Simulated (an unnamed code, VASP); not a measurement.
**TaN in VASP and in the unnamed code**

File INCAR:

```
SYSTEM = TaN
PREC = Accurate ; ENCUT = 700
EDIFF = 1E-6 ; ISMEAR = 0
SIGMA = 0.15 ; LREAL = .False.
LASPH = .True. ; NELM = 120
ALGO = Normal ; ISIF = 2
LWAVE = .False. ; LCHARG = .False.
GGA = CA ; NBANDS = 46
GGA_COMPAT = .False.
```

The input KPOINTS:

```
regular mesh
0
Gamma
  15 15 5
  0 0 0
```

POSCAR

```
TaN
1.0
    1.4532781440     -2.5171515829      0.0000000000
    0.0000000000      0.0000000000     -2.8514389807
    8.7196688639      5.0343031657      0.0000000000
Ta N
4 4
Direct
    0.5000000000      0.5000000000      0.0833333333
    0.0000000000      0.5000000000      0.3333333333
    0.5000000000      0.5000000000      0.5833333333
    0.0000000000      0.5000000000      0.8333333333
    0.0000000000      0.0000000000      0.0000000000
    0.5000000000      0.0000000000      0.2500000000
    0.0000000000      0.0000000000      0.5000000000
    0.5000000000      0.0000000000      0.7500000000
```

Input for the unnamed code:

```yaml
crystal:
  lattice:
    - [1.453278144, -2.5171515829, 0.0]
    - [0.0, 0.0, -2.8514389807]
    - [8.7196688639, 5.0343031657, 0.0]
  atoms:
    - { symbol: Ta, position: [0.5, 0.5, 0.0833333333] }
    - { symbol: Ta, position: [0.0, 0.5, 0.3333333333] }
    - { symbol: Ta, position: [0.5, 0.5, 0.5833333333] }
    - { symbol: Ta, position: [0.0, 0.5, 0.8333333333] }
    - { symbol: "N", position: [0.0, 0.0, 0.0] }
    - { symbol: "N", position: [0.5, 0.0, 0.25] }
    - { symbol: "N", position: [0.0, 0.0, 0.5] }
    - { symbol: "N", position: [0.5, 0.0, 0.75] }
basis:
  ecutwfc: 520.0
kpoints:
  mp_grid: { grid: [15, 15, 5] }
hamiltonian:
  xc: lda
  pseudopotentials: { kind: paw, paw: { folder: soft_1 } }
scf:
  occupations: { method: gaussian, width: 0.15 }
output:
  forces: true
  stress: true
  eigenvalues: true
```

Alike in both runs: task single point; functional LDA; k mesh 15 × 15 × 5; occupations gaussian, width 0.15 eV; no spin polarisation.

|  | VASP | unnamed code |
| --- | --- | --- |
| version | VASP 6.6.1 | unnamed code |
| potentials or method | VASP PAW LDA potentials, release 64 (Ta_sv_GW, N) | scalar-relativistic, plane waves, PAW |
| plane-wave cutoff (eV) | 700 | 520 |
| valence electrons in the cell | 72 | 72 |

VASP gave:

* gap on the k mesh at the Fermi level (eV): none
* pressure (GPa): 1.2
* traceless stress, the component that is largest in VASP (GPa): 0.14

Which values does the unnamed code return?

gap on the k mesh at the Fermi level (eV): none; pressure (GPa): 0.0; traceless stress, the component that is largest in VASP (GPa): 0.02.

The unnamed code warns that its potentials were made for another functional, while VASP's fit it. LDA's correlation is that of Perdew and Zunger in VASP and of Perdew and Wang (1992) in the unnamed code. A gap of «none» marks a metal or a gap that the smearing closes.

Neither program's run includes spin-orbit coupling.

How long it took:

|  | VASP | unnamed code |
| --- | --- | --- |
| wall time | not given | 73 s |
| run on | 1 core | 2 threads |
| processor | Intel Xeon Platinum 8259CL (Skylake/Cascade Lake) | Arm Neoverse N1 |
| launch command | `mpirun -np 1 vasp_std > vasp.out` | `dft run input.yaml --threads 2 --pin off --max-ram 4096MiB --backend cpu --events-out ev --progress --plain --runs-dir out` |

Each run was timed once on a shared host, so it is rough. A run may also have computed things that aren't shown. The unnamed code was a development build.
